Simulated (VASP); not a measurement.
# C18F in VASP: further runs

Runs on C18F. Level: PBE. Tasks: single point.

Everything below comes from runs of VASP 6.6.1. Logs are shortened: lines on timing, memory, paths and dates and some standing lists are left out, and cuts for length are marked.

## 1. The cell of the first run

The cell holds a slab with vacuum, 19 atoms: a = 7.398 Å, b = 7.398 Å, c = 12.000 Å, α = 90.00°, β = 90.00°, γ = 120.00°.

## 2. Single point, PBE, collinear spin, zero start

INCAR

```
  PREC = Accurate
  ENCUT = 520
  EDIFF = 1E-7
  ISMEAR = 0
  SIGMA = 0.05
  LREAL = Auto
  LASPH = True
  NELM = 150
  ALGO = Normal
  ISIF = 2
  LWAVE = False
  LCHARG = False
  ISPIN = 2
  MAGMOM = 0 0 0 0 0 0 0 0 0 0 0 0 0 0 0 0 0 0 0
  LORBIT = 11
  GGA = PE
  NBANDS = 58
```

KPOINTS

```
regular mesh
0
Gamma
  2 2 1
```

POSCAR

```
C18F
1.0
    7.3980000000      0.0000000000      0.0000000000
   -3.6990000000      6.4068560000      0.0000000000
    0.0000000000      0.0000000000     12.0000000000
C F
18 1
Direct
   -0.0000649774     -0.0039947831      0.0780837500
    0.2225715417      0.1077275656      0.0745635833
    0.0002786675      0.3300188111      0.0786870000
    0.2220157246      0.4408881673      0.0792006667
   -0.0000573329      0.6636893353      0.0780650000
    0.2225783262      0.7746189395      0.0745970833
    0.3336106093     -0.0033097357      0.0742704167
    0.5556839765      0.1077221027      0.0745585833
    0.3342865862      0.3303579790      0.0780133333
    0.5548173885      0.4390957125      0.0837639167
    0.3342932356      0.6636913644      0.0781091667
    0.5548169685      0.7754674055      0.0839195833
    0.6666030854     -0.0040011825      0.0781067500
    0.8894088696      0.1082805669      0.0792287500
    0.6666057918      0.3303518918      0.0779919167
    0.8894114961      0.4408859821      0.0791711667
    0.6669387423      0.6632967871      0.1111406667
    0.8911991059      0.7754725563      0.0838595833
    0.6669205931      0.6629320216      0.2421684167
```

Potentials or basis: VASP PAW PBE potentials, release 64 (C, F).

Started as:

```
> cat potpaw_PBE.64/C/POTCAR potpaw_PBE.64/F/POTCAR > POTCAR
> mpirun -np 1 vasp_std > vasp.out
```

OUTCAR:

```text
PREC = Accurate
   ENCUT = 520
   EDIFF = 1E-7
   ISMEAR = 0
   LREAL = Auto
   LASPH = True
   NELM = 150
   ISIF = 2
   ISPIN = 2
   LORBIT = 11
   GGA = PE

 ion  position               nearest neighbor table
   1  1.000  0.996  0.078-  18 1.41   2 1.43  14 1.43
   2  0.223  0.108  0.075-   7 1.42   9 1.43   1 1.43
   3  0.000  0.330  0.079-  16 1.42   4 1.42  14 1.42
   4  0.222  0.441  0.079-   3 1.42   9 1.43  11 1.43
   5  1.000  0.664  0.078-  18 1.41   6 1.43  16 1.43
   6  0.223  0.775  0.075-   7 1.42   5 1.43  11 1.43
[... 8 lines left out ...]
  15  0.667  0.330  0.078-  10 1.41   8 1.43  16 1.43
  16  0.889  0.441  0.079-   3 1.42   5 1.43  15 1.43
  17  0.667  0.663  0.111-  10 1.47  18 1.47  12 1.47  19 1.57
  18  0.891  0.775  0.084-   5 1.41   1 1.41  17 1.47
  19  0.667  0.663  0.242-  17 1.57

  LATTYP: Found a hexagonal cell.
 ALAT       =     7.3980000000
 C/A-ratio  =     1.6220600162

  Lattice vectors:

 A1 = (   7.3980000000,   0.0000000000,   0.0000000000)
 A2 = (  -3.6990000000,   6.4068560000,   0.0000000000)
 A3 = (   0.0000000000,   0.0000000000,  12.0000000000)

Analysis of symmetry for initial positions (statically):
=====================================================================
 Subroutine PRICEL returns:
 Original cell was already a primitive cell.

 Routine SETGRP: Setting up the symmetry group for a
 hexagonal supercell.

 Subroutine GETGRP returns: Found  1 space group operations
 (whereof  1 operations were pure point group operations)
 out of a pool of 24 trial point group operations.

The static configuration has the point symmetry C_1 .

Analysis of symmetry for dynamics (positions and initial velocities):
=====================================================================
 Subroutine PRICEL returns:
 Original cell was already a primitive cell.

 Routine SETGRP: Setting up the symmetry group for a
 hexagonal supercell.

 Subroutine GETGRP returns: Found  1 space group operations
 (whereof  1 operations were pure point group operations)
 out of a pool of 24 trial point group operations.

The dynamic configuration has the point symmetry C_1 .

Analysis of structural, dynamic, and magnetic symmetry:
=====================================================================
 Subroutine PRICEL returns:
 Original cell was already a primitive cell.

 Routine SETGRP: Setting up the symmetry group for a
[... 161 lines left out ...]

 Free energy of the ion-electron system (eV)
  ---------------------------------------------------
  ext. energy  EPLUGINS =         0.00000000
  ---------------------------------------------------
  free energy    TOTEN  =      -168.49162288 eV

  energy without entropy =     -168.49162288  energy(sigma->0) =     -168.49162288

 E-fermi :  -2.5228     XC(G=0):  -3.7970

 val. band max:       -2.8097372401   @ k =   0.5000   0.5000   0.0000
 cond. band min:      -2.1290707760   @ k =   0.0000   0.0000   0.0000
 fundamental gap:      0.6806664641
 Fermi energy:        -2.5227757674

 spin component 1

 k-point     1 :       0.0000    0.0000    0.0000
  band No.  band energies     occupation
      1     -25.4510      1.00000
      2     -21.5795      1.00000
      3     -19.1161      1.00000
      4     -19.1159      1.00000
      5     -19.1078      1.00000
      6     -19.0292      1.00000
[... 205 lines left out ...]
     50       4.1835      0.00000
     51       4.1837      0.00000
 Fermi energy:        -2.5227757674

 spin component 2

 k-point     1 :       0.0000    0.0000    0.0000
  band No.  band energies     occupation
      1     -25.4510      1.00000
      2     -21.5795      1.00000
      3     -19.1161      1.00000
      4     -19.1159      1.00000
      5     -19.1078      1.00000
      6     -19.0292      1.00000
[... 205 lines left out ...]
     50       4.1836      0.00000
     51       4.1837      0.00000
 [bands above 51 left out]

------------------------ aborting loop because EDIFF is reached ----------------------------------------

  FORCE on cell =-STRESS in cart. coord.  units (eV):
  Direction    XX          YY          ZZ          XY          YZ          ZX
  --------------------------------------------------------------------------------------
  -------------------------------------------------------------------------------------
  Total        0.0304349      0.0379233      0.0443086     -0.0048059      0.0047799     -0.0149395
  in kB        0.0857319      0.1068257      0.1248125     -0.0135376      0.0134645     -0.0420828
  external PRESSURE =       0.1057900 kB  Pullay stress =       0.0000000 kB

 VOLUME and BASIS-vectors are now :
 -----------------------------------------------------------------------------
  energy-cutoff  :      520.00
  volume of cell :      568.78
      direct lattice vectors                 reciprocal lattice vectors
     7.398000000  0.000000000  0.000000000     0.135171668  0.078041398  0.000000000
    -3.699000000  6.406856000  0.000000000     0.000000000  0.156082796  0.000000000
     0.000000000  0.000000000 12.000000000     0.000000000  0.000000000  0.083333333

 POSITION                                       TOTAL-FORCE (eV/Angst)
 -----------------------------------------------------------------------------------
      3.71330      6.38126      0.93700         0.003296      0.005152      0.003697
      1.24810      0.69020      0.89476         0.004299      0.000552     -0.010478
     -1.21868      2.11438      0.94424         0.003158      0.001034      0.003896
      0.01163      2.82471      0.95041         0.006170      0.003321      0.001301
      4.94259      4.25216      0.93678         0.005399     -0.002318      0.003462
     -1.21868      4.96287      0.89516         0.003186      0.001004     -0.007756
[... 11 lines left out ...]
      3.72462      4.96834      1.00631        -0.021408     -0.010372      0.001674
      2.48169      4.24731      2.90602        -0.002980      0.004182      0.129152
 -----------------------------------------------------------------------------------
    total drift:                               -0.006891     -0.014459     -0.003636

  FREE ENERGIE OF THE ION-ELECTRON SYSTEM (eV)
  ---------------------------------------------------
  free  energy   TOTEN  =      -168.4916228830 eV

  energy  without entropy=     -168.4916228830  energy(sigma->0) =     -168.49162288

 total charge

# of ion       s       p       d       tot
------------------------------------------
    1        0.865   1.778   0.000   2.642
    2        0.865   1.775   0.000   2.639
    3        0.864   1.785   0.000   2.649
    4        0.861   1.788   0.000   2.649
    5        0.865   1.778   0.000   2.642
    6        0.865   1.775   0.000   2.639
[... 11 lines left out ...]
   18        0.862   1.779   0.000   2.641
   19        1.753   4.293   0.000   6.046
--------------------------------------------------
tot         17.265  36.229   0.000  53.494

 magnetization (x)

# of ion       s       p       d       tot
------------------------------------------
    1       -0.000  -0.000   0.000  -0.000
    2        0.000   0.000   0.000   0.000
    3       -0.000  -0.000   0.000  -0.000
    4        0.000   0.000   0.000   0.000
    5       -0.000  -0.000   0.000  -0.000
    6       -0.000   0.000   0.000   0.000
[... 11 lines left out ...]
   18       -0.000  -0.000   0.000  -0.000
   19       -0.000  -0.000   0.000  -0.000
--------------------------------------------------
tot         -0.000  -0.000   0.000  -0.000
```

Run time: 6.5 min. Hardware: 1 thread of Intel Xeon 6975P-C (Granite Rapids), shared host; peak memory 0.87 GiB.

What came out:

```
Free energy                                           : -168.4916 eV
Largest force                                         : 0.129 eV/Å
Net moment                                            : 0.00 μB per cell
Valence electrons inside the program's atomic spheres : C 2.64, 2.65, 2.51 (each value once); F 6.05
```

Forces on the atoms (eV/Å):
```
C    0.003  0.005  0.004
C    0.004  0.001 -0.010
C    0.003  0.001  0.004
C    0.006  0.003  0.001
C    0.005 -0.002  0.003
C    0.003  0.001 -0.008
C    0.001  0.002 -0.003
C    0.003 -0.004 -0.013
C   -0.014  0.000  0.000
C   -0.007  0.023  0.002
C   -0.007 -0.010 -0.004
C    0.020 -0.015 -0.003
C    0.002  0.005 -0.003
C   -0.002 -0.004  0.004
C    0.006 -0.002  0.000
C   -0.003  0.002  0.006
C    0.000  0.001 -0.113
C   -0.021 -0.010  0.002
F   -0.003  0.004  0.129
```

Levels at points of the mesh, in eV from the Fermi level:
Spin up:
| k point | band 36 | band 37 | band 38 | band 39 | band 40 | band 41 | band 42 | band 43 | band 44 | band 45 |
| --- | --- | --- | --- | --- | --- | --- | --- | --- | --- | --- |
| (0.00, 0.00, 0.00) | -2.41 | -2.41 | -2.16 | 0.39 | 0.53 | 0.53 | 1.80 | 4.05 | 5.23 | 5.23 |
| (0.50, 0.00, 0.00) | -2.22 | -2.13 | -2.03 | -1.86 | -0.29 | 2.28 | 2.88 | 2.98 | 3.08 | 4.20 |
| (0.00, 0.50, 0.00) | -2.22 | -2.13 | -2.03 | -1.86 | -0.29 | 2.28 | 2.88 | 2.98 | 3.08 | 4.20 |
| (0.50, 0.50, 0.00) | -2.22 | -2.13 | -2.03 | -1.86 | -0.29 | 2.28 | 2.88 | 2.98 | 3.08 | 4.20 |
Spin down:
```csv
k point,band 38,band 39,band 40,band 41,band 42,band 43
"(0.00, 0.00, 0.00)",-2.16,0.39,0.53,0.53,1.80,4.05
"(0.50, 0.00, 0.00)",-2.03,-1.86,-0.29,2.28,2.88,2.98
"(0.00, 0.50, 0.00)",-2.03,-1.86,-0.29,2.28,2.88,2.98
"(0.50, 0.50, 0.00)",-2.03,-1.86,-0.29,2.28,2.88,2.98
```

Caveat: the k points lie up to 0.49 Å⁻¹ apart; there is no dipole correction, which matters where the two faces differ; no moment was typed at the start, so none could form.

(Continued in part 2 of 2.)
